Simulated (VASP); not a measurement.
Set up this calculation in VASP 6.6.1, as the native input.

```
Task                   : single point
Functional             : PBEsol
Potentials or basis    : VASP PAW PBE potentials, release 64 (Al, Ga_d)
Cutoff                 : 400 eV
k mesh                 : 3 × 3 × 1
Occupations            : fermi-dirac, width 0.1 eV
Spin                   : no spin polarisation
Dipole correction      : no
Further INCAR settings : ALGO = Normal; EDIFF = 1e-06; NBANDS = 36; NELMDL = -8
```

The structure of Al12Ga lies in POSCAR:

```
Al12Ga
1.0
    5.7275650000      0.0000000000      0.0000000000
    2.8637820000      4.9602170000      0.0000000000
    0.0000000000      0.0000000000     15.6765370000
Al Ga
12 1
Direct
    0.1666684945      0.1666660955      0.0637895984
    0.6666715499      0.1666660955      0.0637895984
    0.1666709227      0.6666643818      0.0637895984
    0.6666739781      0.6666643818      0.0637895984
   -0.0261185065      0.2012008749      0.2183390375
    0.4097410451      0.2182364199      0.2529895474
   -0.0557337405      0.7078117752      0.2015304783
    0.4975374829      0.6874900836      0.2400147431
    0.0656445643     -0.5441697410      0.3906028481
    0.5752192898     -0.5964860005      0.3862587764
    0.0896969211     -0.0992900109      0.3648637451
    0.5991613189     -0.1111241706      0.4110793092
    0.0253923341      0.1553762668      0.5028406465
```

One way to write it, as run:

INCAR

```
SYSTEM = Al12Ga
PREC = Accurate
ENCUT = 400
EDIFF = 1E-6
ISMEAR = -1
SIGMA = 0.1
LREAL = .FALSE.
LASPH = .TRUE.
NELM = 120
ALGO = Normal
ISIF = 2
LWAVE = .FALSE.
LCHARG = .FALSE.
GGA = PS
NBANDS = 36
GGA_COMPAT = .FALSE.
NELMDL = -8
```

KPOINTS

```
Automatic mesh
0
G
  3 3 1
  0 0 0
```

Potentials or basis: VASP PAW PBE potentials, release 64 (Al, Ga_d).

Command:

```bash
$ cat potpaw_PBE.64/Al/POTCAR potpaw_PBE.64/Ga_d/POTCAR > POTCAR
$ mpirun -np 1 vasp_std > vasp.out
```

Results of the run:

| Property | Result |
| --- | --- |
| Largest force | 1.259 eV/Å |
| Band gap on the k mesh | zero (an odd number of electrons rules out a gap without spin polarisation) |

Caveat: the k points lie up to 0.42 Å⁻¹ apart, too coarse for converged energies and pressures of a metal; the atoms stand as in a frame of molecular dynamics; there is no dipole correction, which matters where the two faces differ; the PAW data sets were made with another functional, which shifts forces and pressure a little.

It took 2.2 min on 1 thread of Intel Xeon 8481C, with other jobs on the host, peak memory 0.43 GiB.
